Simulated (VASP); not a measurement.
The system is YN.

```
Y N
1.0
     0.00000    2.64799    2.64799
     2.64799    0.00000    2.64799
     2.64799    2.64799    0.00000
Y N
1 1
Direct
  0.00000 0.00000 0.00000
  0.75000 0.75000 0.75000
```

Base run:

| Quantity | Value |
| --- | --- |
| Program | VASP 6.6.1 |
| Functional | PBE |
| Potentials or basis | VASP PAW PBE potentials, release 64 (Y_sv, N) |
| Cutoff | 600 eV |
| k mesh | 6 × 6 × 6 |
| Occupations | gaussian, width 0.01 eV |
| Spin | no spin polarisation |

Its results: band gap on the k mesh 2.03 eV, indirect (least direct gap 2.23 eV); pressure -1.3 GPa.

**Question.** The run is repeated on the same cell with these changes: functional from PBE to revPBE. What comes out?

**Answer.** Band gap on the k mesh 2.10 eV, indirect (least direct gap 2.30 eV); pressure 0.4 GPa.

revPBE binds less tightly than PBE, so the same cell stands under more pressure.

Caveats: the PAW data sets were made with another functional, which shifts forces and pressure a little (some runs).

A k mesh can miss the band edges.

Wall times with 2 atoms in the input: PBE single point, 15 s; revPBE single point, 19 s. They ran on one MPI rank of Intel Xeon 6975P-C. Launch command: `mpirun -np 1 vasp_std > vasp.out`. Each time covers all that its run computed. The hosts were shared with other jobs.
